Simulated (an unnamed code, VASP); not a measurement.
**BAs: VASP beside the unnamed code**

File INCAR:

```
SYSTEM = BAs
PREC     = Accurate       ! precision mode
ENCUT    = 500            ! plane-wave cutoff, eV
EDIFF    = 1E-6           ! SCF threshold, eV
ISMEAR   = 0              ! smearing method
SIGMA    = 0.1            ! smearing width, eV
LREAL    = .False.        ! projectors in reciprocal space
LASPH    = .True.         ! aspherical terms in the spheres
NELM     = 120            ! most SCF steps
ALGO     = Normal         ! electronic algorithm
ISIF     = 2              ! what is computed and relaxed
LWAVE    = .False.        ! write WAVECAR
LCHARG   = .True.         ! write CHGCAR
LELF     = .True.         ! ELF
LVHAR    = .True.       
NBANDS   = 11             ! bands
GGA_COMPAT= .False.
```

Contents of KPOINTS:

```
Automatic mesh
0
Gamma
  6 6 6
  0 0 0
```

The input POSCAR:

```
BAs
1.0
    0.0000000000      2.3850000000      2.3850000000
    2.3850000000      0.0000000000      2.3850000000
    2.3850000000      2.3850000000      0.0000000000
B As
1 1
Direct
    0.0000000000      0.0000000000      0.0000000000
    0.2500000000      0.2500000000      0.2500000000
```

Input for the unnamed code:

```yaml
crystal:
  lattice:
    - [0.0, 2.385, 2.385]
    - [2.385, 0.0, 2.385]
    - [2.385, 2.385, 0.0]
  atoms:
    - { symbol: B, position: [0.0, 0.0, 0.0] }
    - { symbol: As, position: [0.25, 0.25, 0.25] }
basis:
  ecutwfc: 420
kpoints:
  mp_grid: { grid: [6, 6, 6] }
hamiltonian:
  xc: lda
  pseudopotentials: { kind: paw, paw: { folder: soft_1 } }
scf:
  occupations: { method: gaussian, width: 0.1 }
output:
  forces: true
  stress: true
  eigenvalues: true
```

Alike in both runs: task single point; functional LDA; k mesh 6 × 6 × 6; occupations gaussian, width 0.1 eV; no spin polarisation.

|  | VASP | unnamed code |
| --- | --- | --- |
| version | VASP 6.6.1 | unnamed code |
| potentials or method | VASP PAW LDA potentials, release 64 (B, As), cutoff 500 eV | scalar-relativistic, plane waves, PAW |
| valence electrons in the cell | 8 | 18 |

```tsv
	VASP	unnamed code	unnamed code less VASP
gap on the k mesh at the Fermi level (eV)	1.22	1.23	+0.008
least direct gap on the mesh (eV)	3.25	3.26	+0.003
pressure (GPa)	-2.5	-3.3	-0.90
```

LDA's correlation is that of Perdew and Zunger in VASP and of Perdew and Wang (1992) in the unnamed code. VASP's potentials hold 8 valence electrons a cell and the unnamed code's 18, so a difference there can come from the potentials and not from the codes.

Run times:

- unnamed code: 0.26 s of wall time on 4 threads of an Intel Xeon 6975P-C (Granite Rapids), started by `dft run input.yaml --threads 4 --pin off --max-ram 10240MiB --backend cpu --events-out ev --progress --plain --runs-dir out`.

Each time is that of a single run on a shared host, so it is rough. A run may also have computed things that aren't shown. The unnamed code was a development build.
